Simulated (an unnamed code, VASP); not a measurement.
Ti2In in VASP and in the unnamed code

```
CELL_PARAMETERS angstrom
0.00000 3.24183 3.24183
3.24183 0.00000 3.24183
3.24183 3.24183 0.00000
ATOMIC_POSITIONS crystal
Ti 0.75000 0.75000 0.75000
Ti 0.25000 0.25000 0.25000
In 0.50000 0.50000 0.50000
```

Alike in both runs: functional PBE; k mesh 12 × 12 × 12; occupations gaussian, width 0.1 eV; collinear spin.

The unnamed code relaxed the structure, and its values are those at the end. VASP's run is a single point on that final structure, the one shown.

```csv
,VASP,unnamed code
version,VASP 6.6.1,unnamed code
potentials or method,"VASP PAW PBE potentials, release 64 (Ti_sv, In_d)","scalar-relativistic, plane waves, PAW"
plane-wave cutoff (eV),550,420
valence electrons in the cell,37,37
```

VASP gave:

* gap on the k mesh at the Fermi level (eV): none
* pressure (GPa): 0.0
* net moment per atom (μB): 0.62
* size of the moment on the site where the two differ most (μB): 0.04

Estimate the unnamed code's values.

gap on the k mesh at the Fermi level (eV): none; pressure (GPa): 0.0; net moment per atom (μB): 0.62; size of the moment on the site where the two differ most (μB): 0.02.

Site moments also hang on the region over which each program counts them. A gap of «none» marks a metal or a gap that the smearing closes.

Time and hardware:

|  | VASP | unnamed code |
| --- | --- | --- |
| wall time | not given | 32 s |
| run on | 4 cores (one MPI rank each) | 1 thread |
| processor | AMD EPYC 9R45 (Zen 5) | Intel Xeon 6975P-C (Granite Rapids) |
| launch command | `mpirun -np 4 vasp_std > vasp.out` | `dft run input.yaml --threads 1 --pin off --max-ram 2560MiB --backend cpu --events-out ev --progress --plain --runs-dir out` |

Each run was timed once on a host shared with other jobs, which can slow it. The unnamed code's time covers its whole relaxation, of 4 steps. The unnamed code was a development build.
